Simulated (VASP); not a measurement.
# TePb (I4/mmm) in VASP: notebook

TePb is run at these levels: LDA; tasks: single point.

All numbers are computed with VASP 6.6.1; they aren't measurements. Logs are shortened: lines on timing, memory, paths and dates and some standing lists are left out, and cuts for length are marked.

**1. The cell of the first run**

Symmetry: I4/mmm, No. 139, tetragonal system. The conventional cell has a = 4.468 Å, b = 4.468 Å, c = 6.386 Å, α = 90.00°, β = 90.00°, γ = 90.00°. Within 4.2 Å of Te (site symmetry 4/mmm) lie 6 Pb at 3.16 to 3.19 Å. Within 4.2 Å of Pb (site symmetry 4/mmm) lie 6 Te at 3.16 to 3.19 Å.

**2. Single point, LDA (in-plane strain -0.01, then relaxed in part)**

File INCAR:

```
SYSTEM = TePb
  ALGO = Normal
  EDIFF = 1E-6
  ENCUT = 500
  GGA_COMPAT = .False.
  ISIF = 2
  ISMEAR = 0
  LASPH = .True.
  LCHARG = .False.
  LREAL = .False.
  LWAVE = .False.
  NBANDS = 17
  NELM = 120
  PREC = Accurate
  SIGMA = 0.01
```

File KPOINTS:

```
k-points
0
Gamma
  6 6 6
  0 0 0
```

File POSCAR:

```
TePb
1.0
    3.1590030435      3.1590030435      0.0000000000
   -3.1590030435      3.1590030435      0.0000000000
    0.0000000000      3.1590030435      3.1931476746
Te Pb
1 1
Direct
    0.5000000000      0.5000000000      0.0000000000
    0.0000000000      0.0000000000      0.0000000000
```

Potentials or basis: VASP PAW LDA potentials, release 64 (Te, Pb_d).

On the command line:

```
> cat potpaw_LDA.64/Te/POTCAR potpaw_LDA.64/Pb_d/POTCAR > POTCAR
> mpirun -np 1 vasp_std > vasp.out
```

OUTCAR:

```text
SYSTEM = TePb
   EDIFF = 1E-6
   ENCUT = 500
   ISIF = 2
   ISMEAR = 0
   LASPH = .True.
   LREAL = .False.
   NELM = 120
   PREC = Accurate

 ion  position               nearest neighbor table
   1  0.500  0.500  0.000-   2 3.16   2 3.16   2 3.16   2 3.16   2 3.19   2 3.19
   2  0.000  0.000  0.000-   1 3.16   1 3.16   1 3.16   1 3.16   1 3.19   1 3.19

  LATTYP: Found a body centered tetragonal cell.
 ALAT       =     4.4675049477
 C/A-ratio  =     1.4294993344

  Lattice vectors:

 A1 = (   3.1590030435,   0.0000000000,  -3.1931476746)
 A2 = (  -3.1590030435,   0.0000000000,  -3.1931476746)
 A3 = (   0.0000000000,   3.1590030435,   3.1931476746)

Analysis of symmetry for initial positions (statically):
=====================================================================
 Subroutine PRICEL returns:
 Original cell was already a primitive cell.

 Routine SETGRP: Setting up the symmetry group for a
 body centered tetragonal supercell.

 Subroutine GETGRP returns: Found 16 space group operations
 (whereof 16 operations were pure point group operations)
 out of a pool of 16 trial point group operations.

The static configuration has the point symmetry D_4h.

Analysis of symmetry for dynamics (positions and initial velocities):
=====================================================================
 Subroutine PRICEL returns:
 Original cell was already a primitive cell.

 Routine SETGRP: Setting up the symmetry group for a
 body centered tetragonal supercell.

 Subroutine GETGRP returns: Found 16 space group operations
 (whereof 16 operations were pure point group operations)
 out of a pool of 16 trial point group operations.

The dynamic configuration has the point symmetry D_4h.

 Subroutine INISYM returns: Found 16 space group operations
 (whereof 16 operations are pure point group operations),
 and found     1 'primitive' translations

----------------------------------------------------------------------------------------

                                     Primitive cell

  volume of cell :      63.7308

  direct lattice vectors                    reciprocal lattice vectors
     3.159003043  3.159003043  0.000000000     0.158277784  0.158277784 -0.156585304
    -3.159003043  3.159003043  0.000000000    -0.158277784  0.158277784 -0.156585304
     0.000000000  3.159003043  3.193147675     0.000000000  0.000000000  0.313170608

  length of vectors
     4.467504948  4.467504948  4.491713738     0.273171505  0.273171505  0.313170608

  position of ions in fractional coordinates (direct lattice)
     0.500000000  0.500000000  0.000000000
     0.000000000  0.000000000  0.000000000

  ion indices of the primitive-cell ions
   primitive index   ion index
                 1           1
                 2           2

----------------------------------------------------------------------------------------

 KPOINTS: k-points

Automatic generation of k-mesh.
 Grid dimensions read from file:
 generate k-points for:    6    6    6

 Generating k-lattice:

  Cartesian coordinates                     Fractional coordinates (reciprocal lattice)
     0.026379631  0.026379631 -0.026097551     0.166666667  0.000000000  0.000000000
    -0.026379631  0.026379631 -0.026097551     0.000000000  0.166666667  0.000000000
     0.000000000  0.000000000  0.052195101     0.000000000  0.000000000  0.166666667

  Length of vectors
     0.045528584  0.045528584  0.052195101

  Shift w.r.t. Gamma in fractional coordinates (k-lattice)
     0.000000000  0.000000000  0.000000000

 Subroutine IBZKPT returns following result:
 ===========================================

 Found     30 irreducible k-points:

 Following reciprocal coordinates:
            Coordinates               Weight
  0.000000  0.000000  0.000000      1.000000
  0.166667  0.000000 -0.000000      8.000000
  0.333333  0.000000  0.000000      8.000000
  0.500000  0.000000  0.000000      4.000000
  0.166667  0.166667 -0.000000      8.000000
  0.333333  0.166667  0.000000     16.000000
[... 16 lines left out ...]
 -0.333333 -0.333333  0.166667      4.000000
 -0.166667 -0.333333  0.166667     16.000000
 [... further k-points ...]
   k-points           NKPTS =     30   k-points in BZ     NKDIM =     30   number of bands    NBANDS=     17
   number of dos      NEDOS =    301   number of ions     NIONS =      2
   total plane-waves  NPLWV =  46656
   dimension x,y,z NGX =    36 NGY =   36 NGZ =   36
   dimension x,y,z NGXF=    72 NGYF=   72 NGZF=   72
   ions per type =               1   1
   NGX,Y,Z   is equivalent  to a cutoff of  13.40, 13.40, 13.32 a.u.
   NGXF,Y,Z  is equivalent  to a cutoff of  26.79, 26.79, 26.65 a.u.
 SYSTEM =  TePb
   PREC   = accura    normal or accurate (medium, high low for compatibility)
   ISTART =      0    job   : 0-new  1-cont  2-samecut
   ICHARG =      2    charge: 1-file 2-atom 10-const
   ISPIN  =      1    spin polarized calculation?
   LNONCOLLINEAR =      F non collinear calculations
   LSORBIT =      F    spin-orbit coupling
   LASPH  =      T    aspherical Exc in radial PAW
   ENCUT  =  500.0 eV  36.75 Ry    6.06 a.u.   8.15  8.15  8.19*2*pi/ulx,y,z
   NELM   =    120;   NELMIN=  2; NELMDL= -5     # of ELM steps
   EDIFF  = 0.1E-05   stopping-criterion for ELM
   LREAL  =      F    real-space projection
   EDIFFG = 0.1E-04   stopping-criterion for IOM
   NSW    =      0    number of steps for IOM
   IBRION =     -1    ionic relax: 0-MD 1-quasi-New 2-CG
   NFREE  =      0    steps in history (QN), initial steepest desc. (CG)
   ISIF   =      2    stress and relaxation
   ISYM   =      2    0-nonsym 1-usesym 2-fastsym
   POTIM  = 0.5000    time-step for ionic-motion
   TEBEG  =    0.0;   TEEND  =   0.0 temperature during run
   PSTRESS=    0.0 pullay stress
   NELECT =      20.0000    total number of electrons
   NUPDOWN=      -1.0000    fix difference up-down
   EMIN   =  10.00;   EMAX   =-10.00  energy-range for DOS
   EFERMI =   0.00;   METHOD = LEGACY
   ISMEAR =     0;   SIGMA  =   0.01  broadening in eV -4-tet -1-fermi 0-gaus
   EFERMI_NEDOS =   21; number of points for ismear=-14 and -15
   IALGO  =     38    algorithm
   IMIX   =      4    mixing-type and parameters
     AMIX     =   0.40;   BMIX     =  1.00
     AMIX_MAG =   1.60;   BMIX_MAG =  1.00
  volume/ion in A,a.u.               =      31.87       215.04
  Fermi-wavevector in a.u.,A,eV,Ry     =   1.112505  2.102329 16.839474  1.237666
  Thomas-Fermi vector in A             =   2.249079
   LORBIT       =      0    0 simple, 1 ext, 2 COOP (PROOUT), +10 PAW based schemes
   GGA     = CA    functional components
   LHFCALC =     F    Hartree Fock is set to
   AEXX    =    0.0000 exact exchange contribution
   IVDW    =     0    specifies the selected vdW correction
   LEPSILON=     F    determine dielectric tensor
   LRPA    =     F    only Hartree local field effects (RPA)
 non-spin polarized calculation
 Gauss-broadening in eV      SIGMA  =   0.01
  energy-cutoff  :      500.00
  volume of cell :       63.73
 maximum number of plane-waves:      1639
 NGX is ok and might be reduce to    36

 number of electron      19.9999998 magnetization

 Free energy of the ion-electron system (eV)
  ---------------------------------------------------
  ext. energy  EPLUGINS =         0.00000000
  ---------------------------------------------------
  free energy    TOTEN  =        -8.76879683 eV

  energy without entropy =       -8.76879683  energy(sigma->0) =       -8.76879683

 E-fermi :   6.2402     XC(G=0):  -9.8259

 val. band max:        6.1972884937   @ k =   0.5000   0.0000   0.0000
 cond. band min:       6.7001033499   @ k =   0.5000   0.0000   0.0000
 fundamental gap:      0.5028148563
 Fermi energy:         6.2402420937

 k-point     1 :       0.0000    0.0000    0.0000
  band No.  band energies     occupation
      1     -10.6043      2.00000
      2     -10.6014      2.00000
      3     -10.5846      2.00000
      4     -10.5846      2.00000
      5     -10.5829      2.00000
      6      -6.3667      2.00000
[... 9 lines left out ...]
     16      11.8491      0.00000
     17      13.2370      0.00000

 k-point     2 :       0.1667    0.0000   -0.0000
  band No.  band energies     occupation
      1     -10.6083      2.00000
      2     -10.6060      2.00000
      3     -10.5835      2.00000
      4     -10.5798      2.00000
      5     -10.5784      2.00000
      6      -6.1106      2.00000
[... 9 lines left out ...]
     16      12.3670      0.00000
     17      15.0789      0.00000

 k-point     3 :       0.3333    0.0000    0.0000
  band No.  band energies     occupation
      1     -10.6178      2.00000
      2     -10.6168      2.00000
      3     -10.5824      2.00000
      4     -10.5690      2.00000
      5     -10.5670      2.00000
      6      -5.4033      2.00000
[... 9 lines left out ...]
     16      13.7645      0.00000
     17      17.3696      0.00000

 k-point     4 :       0.5000    0.0000    0.0000
  band No.  band energies     occupation
      1     -10.6228      2.00000
      2     -10.6223      2.00000
      3     -10.5821      2.00000
      4     -10.5633      2.00000
      5     -10.5610      2.00000
      6      -4.7754      2.00000
[... 9 lines left out ...]
     16      15.3873      0.00000
     17      15.5075      0.00000

 k-point     5 :       0.1667    0.1667   -0.0000
  band No.  band energies     occupation
      1     -10.6160      2.00000
      2     -10.6118      2.00000
      3     -10.5818      2.00000
      4     -10.5746      2.00000
      5     -10.5717      2.00000
      6      -5.7032      2.00000
[... 9 lines left out ...]
     16      14.3588      0.00000
     17      14.8108      0.00000

 k-point     6 :       0.3333    0.1667    0.0000
  band No.  band energies     occupation
      1     -10.6277      2.00000
      2     -10.6189      2.00000
      3     -10.5781      2.00000
      4     -10.5677      2.00000
      5     -10.5646      2.00000
      6      -4.9439      2.00000
[... 9 lines left out ...]
     16      14.9344      0.00000
     17      16.5643      0.00000

 k-point     7 :       0.5000    0.1667   -0.0000
  band No.  band energies     occupation
      1     -10.6380      2.00000
      2     -10.6136      2.00000
      3     -10.5811      2.00000
      4     -10.5663      2.00000
      5     -10.5590      2.00000
      6      -4.7158      2.00000
[... 9 lines left out ...]
     16      15.5572      0.00000
     17      16.1474      0.00000

 k-point     8 :      -0.3333    0.1667   -0.0000
  band No.  band energies     occupation
      1     -10.6332      2.00000
      2     -10.6036      2.00000
      3     -10.5873      2.00000
      4     -10.5693      2.00000
      5     -10.5647      2.00000
      6      -5.4591      2.00000
[... 9 lines left out ...]
     16      14.6071      0.00000
     17      15.9317      0.00000
[... 203 lines left out ...]
      1     -10.6495      2.00000
      2     -10.6056      2.00000
      3     -10.5850      2.00000
      4     -10.5660      2.00000
      5     -10.5572      2.00000
      6      -4.8568      2.00000
[... 9 lines left out ...]
     16      15.2294      0.00000
     17      15.8567      0.00000

 k-point    20 :       0.5000    0.3333    0.1667
  band No.  band energies     occupation
      1     -10.6551      2.00000
      2     -10.6091      2.00000
      3     -10.5763      2.00000
      4     -10.5732      2.00000
      5     -10.5523      2.00000
      6      -4.4074      2.00000
[... 9 lines left out ...]
     16      16.4899      0.00000
     17      16.6880      0.00000

 k-point    21 :       0.5000    0.5000    0.1667
  band No.  band energies     occupation
      1     -10.6731      2.00000
      2     -10.6000      2.00000
      3     -10.5872      2.00000
      4     -10.5642      2.00000
      5     -10.5474      2.00000
      6      -4.3143      2.00000
[... 9 lines left out ...]
     16      17.1965      0.00000
     17      17.8358      0.00000

 k-point    22 :      -0.1667    0.5000    0.1667
  band No.  band energies     occupation
      1     -10.6483      2.00000
      2     -10.6058      2.00000
      3     -10.5852      2.00000
      4     -10.5623      2.00000
      5     -10.5610      2.00000
      6      -4.8529      2.00000
[... 9 lines left out ...]
     16      15.2362      0.00000
     17      15.6850      0.00000

 k-point    23 :      -0.3333   -0.3333    0.1667
  band No.  band energies     occupation
      1     -10.6710      2.00000
      2     -10.6006      2.00000
      3     -10.5872      2.00000
      4     -10.5602      2.00000
      5     -10.5520      2.00000
      6      -4.3216      2.00000
[... 9 lines left out ...]
     16      16.9400      0.00000
     17      17.5781      0.00000

 k-point    24 :      -0.1667   -0.3333    0.1667
  band No.  band energies     occupation
      1     -10.6527      2.00000
      2     -10.6097      2.00000
      3     -10.5756      2.00000
      4     -10.5708      2.00000
      5     -10.5563      2.00000
      6      -4.4274      2.00000
[... 9 lines left out ...]
     16      16.3737      0.00000
     17      16.6145      0.00000

 [... further k-points ...]

------------------------ aborting loop because EDIFF is reached ----------------------------------------

  FORCE on cell =-STRESS in cart. coord.  units (eV):
  Direction    XX          YY          ZZ          XY          YZ          ZX
  --------------------------------------------------------------------------------------
  -------------------------------------------------------------------------------------
  Total        0.6327255      0.6327255      0.0287845      0.0000000      0.0000000      0.0000000
  in kB       15.9065818     15.9065818      0.7236363      0.0000000      0.0000000      0.0000000
  external PRESSURE =      10.8456000 kB  Pullay stress =       0.0000000 kB

 VOLUME and BASIS-vectors are now :
 -----------------------------------------------------------------------------
  energy-cutoff  :      500.00
  volume of cell :       63.73
      direct lattice vectors                 reciprocal lattice vectors
     3.159003043  3.159003043  0.000000000     0.158277784  0.158277784 -0.156585304
    -3.159003043  3.159003043  0.000000000    -0.158277784  0.158277784 -0.156585304
     0.000000000  3.159003043  3.193147675     0.000000000  0.000000000  0.313170608

 POSITION                                       TOTAL-FORCE (eV/Angst)
 -----------------------------------------------------------------------------------
      0.00000      3.15900      0.00000        -0.000000     -0.000000      0.000000
      0.00000      0.00000      0.00000         0.000000      0.000000      0.000000
 -----------------------------------------------------------------------------------
    total drift:                                0.000000      0.000000     -0.000000

  FREE ENERGIE OF THE ION-ELECTRON SYSTEM (eV)
  ---------------------------------------------------
  free  energy   TOTEN  =        -8.7687968271 eV

  energy  without entropy=       -8.7687968271  energy(sigma->0) =       -8.76879683
```

Run time: 48 s. Hardware: 1 thread of AMD EPYC 7R43 (Zen 3), shared host; peak memory 0.14 GiB.

What came out:

```
Free energy            : -8.7688 eV
Pressure               : 1.1 GPa
Band gap on the k mesh : 0.50 eV
```

Stress tensor (GPa, compression positive):
```
1.59 0.00 0.00
0.00 1.59 0.00
0.00 0.00 0.07
```

Caveat: the cell differs from its parent crystal (in-plane strain -0.01, then relaxed in part); spin-orbit coupling is left out, which moves the levels of the heavy elements. A k mesh can miss the band edges.

**3. Single point, LDA (film at in-plane strain -0.01)**

File INCAR:

```
SYSTEM = TePb
  PREC = Accurate
  ENCUT = 500
  EDIFF = 1E-6
  ISMEAR = 0
  SIGMA = 0.01
  LREAL = .FALSE.
  LASPH = .TRUE.
  NELM = 120
  ALGO = Normal
  ISIF = 2
  LWAVE = .FALSE.
  LCHARG = .FALSE.
  GGA = CA
  NBANDS = 17
  GGA_COMPAT = .FALSE.
```

File KPOINTS:

```
regular mesh
0
G
  6 6 6
  0 0 0
```

POSCAR is that of step 2.

Potentials or basis: VASP PAW LDA potentials, release 64 (Te, Pb_d).

On the command line:

```
> cat potpaw_LDA.64/Te/POTCAR potpaw_LDA.64/Pb_d/POTCAR > POTCAR
> mpirun -np 1 vasp_std > vasp.out
```

It took 47 s on 1 thread of AMD EPYC 7R43 (Zen 3), shared host; peak memory 0.15 GiB.

Results (log left out):

* Free energy: -8.7688 eV
* Pressure: 1.1 GPa
* Band gap on the k mesh: 0.50 eV

Stress tensor (GPa, compression positive):
```
1.59 0.00 0.00
0.00 1.59 0.00
0.00 0.00 0.07
```

Levels at points of the mesh, in eV from the valence-band top:
```csv
k point,band 6,band 7,band 8,band 9,band 10,band 11,band 12,band 13,band 14,band 15
"(0.00, 0.00, 0.00)",-12.56,-5.54,-1.62,-1.62,-1.51,3.86,4.12,4.12,5.59,5.65
"(0.50, 0.00, 0.00)",-10.97,-8.98,-1.09,-1.05,0.00,0.50,1.02,1.06,8.35,9.15
"(0.50, 0.50, 0.00)",-10.63,-7.50,-5.01,-3.23,-3.12,2.97,5.42,5.70,6.97,10.17
"(0.00, 0.00, 0.50)",-10.72,-7.41,-4.99,-3.15,-3.15,3.01,5.61,5.61,6.82,10.21
```

Caveat: the cell differs from its parent crystal (film at in-plane strain -0.01); spin-orbit coupling is left out, which moves the levels of the heavy elements. A k mesh can miss the band edges.

**4. Single point, LDA (in-plane strain -0.01)**

File INCAR:

```
SYSTEM = TePb
PREC = Accurate ; ENCUT = 500
EDIFF = 1E-6 ; ISMEAR = 0
SIGMA = 0.01 ; LREAL = .False.
LASPH = .True. ; NELM = 120
ALGO = Normal ; ISIF = 2
LWAVE = .False. ; LCHARG = .False.
GGA = CA ; NBANDS = 17
GGA_COMPAT = .False.
```

File KPOINTS:

```
Automatic mesh
0
Gamma
  6 6 6
  0 0 0
```

Edit POSCAR of step 3 so:

```diff
@@ -4,3 +4,3 @@
    -3.1590030435      3.1590030435      0.0000000000
-    0.0000000000      3.1590030435      3.1931476746
+    0.0000000000      3.1590030435      3.2100576381
 Te Pb
```

On the command line:

```
> cat potpaw_LDA.64/Te/POTCAR potpaw_LDA.64/Pb_d/POTCAR > POTCAR
> mpirun -np 1 vasp_std > vasp.out
```

Run time: 44 s. Hardware: 1 thread of AMD EPYC 7R43 (Zen 3), shared host; peak memory 0.14 GiB.

Results (log left out):

| Property | Result |
| --- | --- |
| Free energy | -8.7683 eV |
| Pressure | 0.8 GPa |
| Band gap on the k mesh | 0.51 eV |

Stress tensor (GPa, compression positive):
```
 1.55  0.00  0.00
 0.00  1.55  0.00
 0.00  0.00 -0.64
```

Levels at points of the mesh, in eV from the valence-band top:
```tsv
k point	band 7	band 8	band 9	band 10	band 11	band 12	band 13	band 14
(0.00, 0.00, 0.00)	-5.56	-1.62	-1.62	-1.46	3.77	4.15	4.15	5.58
(0.50, 0.00, 0.00)	-8.95	-1.08	-1.03	0.00	0.51	1.02	1.09	8.34
(0.50, 0.50, 0.00)	-7.50	-4.97	-3.24	-3.06	2.99	5.32	5.74	6.96
(0.00, 0.00, 0.50)	-7.37	-4.94	-3.11	-3.11	3.04	5.60	5.60	6.73
```

Caveat: the cell differs from its parent crystal (in-plane strain -0.01); spin-orbit coupling is left out, which moves the levels of the heavy elements. A k mesh can miss the band edges.
